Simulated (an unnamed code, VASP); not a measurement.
**Cu in VASP and in the unnamed code**

The input INCAR:

```
SYSTEM = Cu
ALGO     = Normal         ! electronic algorithm
EDIFF    = 1E-7           ! SCF threshold, eV
EDIFFG   = -0.01          ! ionic threshold
ENCUT    = 600            ! plane-wave cutoff, eV
GGA      = PE             ! functional
GGA_COMPAT= .False.      
IBRION   = 2              ! ionic algorithm
ISIF     = 3              ! what is computed and relaxed
ISMEAR   = 0              ! smearing method
LASPH    = .True.         ! aspherical terms in the spheres
LCHARG   = .False.        ! write CHGCAR
LREAL    = .False.        ! projectors in reciprocal space
LWAVE    = .False.        ! write WAVECAR
NELM     = 120            ! most SCF steps
NELMIN   = 4            
NSW      = 80             ! ionic steps
PREC     = Accurate       ! precision mode
SIGMA    = 0.1            ! smearing width, eV
```

Contents of KPOINTS:

```
k-points
0
Gamma
  18 18 6
  0 0 0
```

Contents of POSCAR:

```
Cu
1.0
    2.5753416419      0.0000000000      0.0000000000
   -1.2876708209      2.2303112853      0.0000000000
    0.0000000000      0.0000000000      8.3315549160
Cu
4
Direct
    0.0000000000      0.0000000000      0.0000000000
    0.0000000000      0.0000000000      0.5000000000
    0.3333333333      0.6666666667      0.2500000000
    0.6666666667      0.3333333333      0.7500000000
```

Input for the unnamed code:

```yaml
crystal:
  lattice:
    - [2.5753416419, 0.0, 0.0]
    - [-1.2876708209, 2.2303112853, 0.0]
    - [0.0, 0.0, 8.331554916]
  atoms:
    - { symbol: Cu, position: [0.0, 0.0, 0.0] }
    - { symbol: Cu, position: [0.0, 0.0, 0.5] }
    - { symbol: Cu, position: [0.3333333333, 0.6666666667, 0.25] }
    - { symbol: Cu, position: [0.6666666667, 0.3333333333, 0.75] }
basis:
  ecutwfc: 420
kpoints:
  mp_grid: { grid: [18, 18, 6] }
hamiltonian:
  xc: pbe
scf:
  occupations: { method: gaussian, width: 0.1 }
output:
  forces: true
  stress: true
  eigenvalues: true
  write_density: true
  write_potential: true
  elf: true
  volumetric_format: npy
relax:
  adjacent_minimum: "off"
  f_tol: 0.01
  max_steps: 60
  cell: { stress_tol: 0.1 }
```

Alike in both runs: task relaxation of cell and atoms; functional PBE; k mesh 18 × 18 × 6; occupations gaussian, width 0.1 eV; no spin polarisation.

|  | VASP | unnamed code |
| --- | --- | --- |
| version | VASP 6.6.1 | unnamed code |
| potentials or method | VASP PAW PBE potentials, release 64 (Cu) | scalar-relativistic, plane waves, PAW |
| plane-wave cutoff (eV) | 600 | 420 |
| valence electrons in the cell | 44 | 76 |

|  | VASP | unnamed code | unnamed code less VASP |
| --- | --- | --- | --- |
| gap on the k mesh at the Fermi level, each at its own relaxed structure (eV) | none | none | - |
| relaxed volume (Å³/atom) | 12.02 | 11.96 | -0.057 |
| relaxed length of the cell vector where the two differ most in proportion (Å) | 2.571 | 2.567 | -0.0046 |

A gap of «none» marks a metal or a gap that the smearing closes. VASP's potentials hold 44 valence electrons a cell and the unnamed code's 76, so a difference there can come from the potentials and not from the codes.

How long it took:

- unnamed code: 84 s of wall time on 1 thread of an Arm Neoverse V1, started by `dft run input.yaml --threads 1 --pin off --max-ram 2560MiB --backend cpu --events-out ev --progress --plain --runs-dir out`.

Each run was timed once on a host shared with other jobs, which can slow it. The unnamed code's time covers its whole relaxation, of 4 steps. The unnamed code was a development build. These times show the scale of the cost.
